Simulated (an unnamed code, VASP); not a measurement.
# Two plane-wave programs on BN

```
B N
1.0
     2.53854    0.00000    0.00000
    -1.26927    2.19844    0.00000
     0.00000    0.00000    4.26569
B N
2 2
Cartesian
  0.0000 1.4656 -0.0012
  1.2693 0.7328 2.1316
  0.0000 1.4656 1.5966
  1.2693 0.7328 3.7294
```

Change from the starting cell: strained cell.

Alike in both runs: task relaxation of the atoms; functional PBEsol; k mesh 9 × 9 × 6; occupations gaussian, width 0.02 eV; no spin polarisation.

|  | VASP | unnamed code |
| --- | --- | --- |
| version | VASP 6.6.1 | unnamed code |
| potentials or method | VASP PAW PBE potentials, release 64 (B, N) | scalar-relativistic, plane waves, PAW |
| plane-wave cutoff (eV) | 520 | 420 |
| valence electrons in the cell | 16 | 16 |

VASP gave:

* gap on the k mesh at the Fermi level, each at its own relaxed structure (eV): 4.91

Q: Estimate the unnamed code's values.

A: gap on the k mesh at the Fermi level, each at its own relaxed structure (eV): 4.93.

VASP's potentials were made for PBE, not for PBEsol, and the unnamed code warns of the same on its side. The unnamed code's warnings: stress scf threshold loose.

Cost of the runs:

|  | VASP | unnamed code |
| --- | --- | --- |
| wall time | not given | 1 s |
| run on | 1 core | 4 threads |
| processor | Intel Xeon 8259CL | Intel Xeon Platinum 8259CL (Skylake/Cascade Lake) |
| launch command | `mpirun -np 1 vasp_std > vasp.out` | `dft run input.yaml --threads 4 --pin off --max-ram 10240MiB --backend cpu --events-out ev --progress --plain --runs-dir out` |

Each run was timed once on a host shared with other jobs, which can slow it. The unnamed code's time covers its whole relaxation, of 2 steps. The unnamed code was a development build.
